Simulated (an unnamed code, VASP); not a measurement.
## Two plane-wave programs on Na2H

Contents of INCAR:

```
SYSTEM = Na2H
ALGO = Normal
EDIFF = 1E-7
EDIFFG = -0.04
ENCUT = 600
GGA = PE
IBRION = 2
ISIF = 3
ISMEAR = 0
LASPH = .TRUE.
LCHARG = .FALSE.
LREAL = .FALSE.
LWAVE = .FALSE.
NELM = 80
NSW = 90
PREC = Accurate
SIGMA = 0.1
```

File KPOINTS:

```
k-points
0
G
  6 6 6
  0 0 0
```

The input POSCAR:

```
Na2H
1.0
    0.0000000000      2.6312190100      3.1647449500
    2.3829827300      0.0000000000      3.1647449500
    2.3829827300      2.6312190100      0.0000000000
Na H
2 1
Direct
    0.5167313900      0.9832686100      0.9832686100
    0.9832686100      0.5167313900      0.5167313900
    0.0000000000      0.0000000000      0.0000000000
```

Input for the unnamed code:

```yaml
crystal:
  lattice:
    - [0.0, 2.63121901, 3.16474495]
    - [2.38298273, 0.0, 3.16474495]
    - [2.38298273, 2.63121901, 0.0]
  atoms:
    - { symbol: Na, position: [0.51673139, 0.98326861, 0.98326861] }
    - { symbol: Na, position: [0.98326861, 0.51673139, 0.51673139] }
    - { symbol: H, position: [0.0, 0.0, 0.0] }
basis:
  ecutwfc: 420
kpoints:
  mp_grid: { grid: [6, 6, 6] }
hamiltonian:
  xc: pbe
scf:
  occupations: { method: gaussian, width: 0.1 }
  lower_state_search: "off"
output:
  forces: true
  stress: true
  eigenvalues: true
relax:
  adjacent_minimum: "off"
  f_tol: 0.04
  max_steps: 70
  cell: { stress_tol: 0.4 }
```

Alike in both runs: task relaxation of cell and atoms; functional PBE; k mesh 6 × 6 × 6; occupations gaussian, width 0.1 eV; no spin polarisation.

|  | VASP | unnamed code |
| --- | --- | --- |
| version | VASP 6.6.1 | unnamed code |
| potentials or method | VASP PAW PBE potentials, release 64 (Na_pv, H), cutoff 600 eV | scalar-relativistic, plane waves, PAW |
| valence electrons in the cell | 15 | 19 |

|  | VASP | unnamed code | unnamed code less VASP |
| --- | --- | --- | --- |
| gap on the k mesh at the Fermi level, each at its own relaxed structure (eV) | none | none | - |
| relaxed volume (Å³/atom) | 25.92 | 27.98 | +2.060 |
| relaxed cell length with the largest relative difference (Å) | 4.887 | 5.103 | +0.2153 |

A gap of «none» marks a metal or a gap that the smearing closes. One of these differences is far larger than is usual between the two programs; its cause wasn't traced. VASP's potentials hold 15 valence electrons a cell and the unnamed code's 19, so a difference there can come from the potentials and not from the codes.

Noted on VASP's run: the volume moved by over 15 %.

Cost of the runs:

- unnamed code: 122 s of wall time on 1 thread of an Arm Neoverse N1, started by `dft run input.yaml --threads 1 --pin off --max-ram 2560MiB --backend cpu --events-out ev --progress --plain --runs-dir out`.

Each run was timed once on a host shared with other jobs, which can slow it. The unnamed code's time covers its whole relaxation, of 19 steps. The unnamed code was a development build.
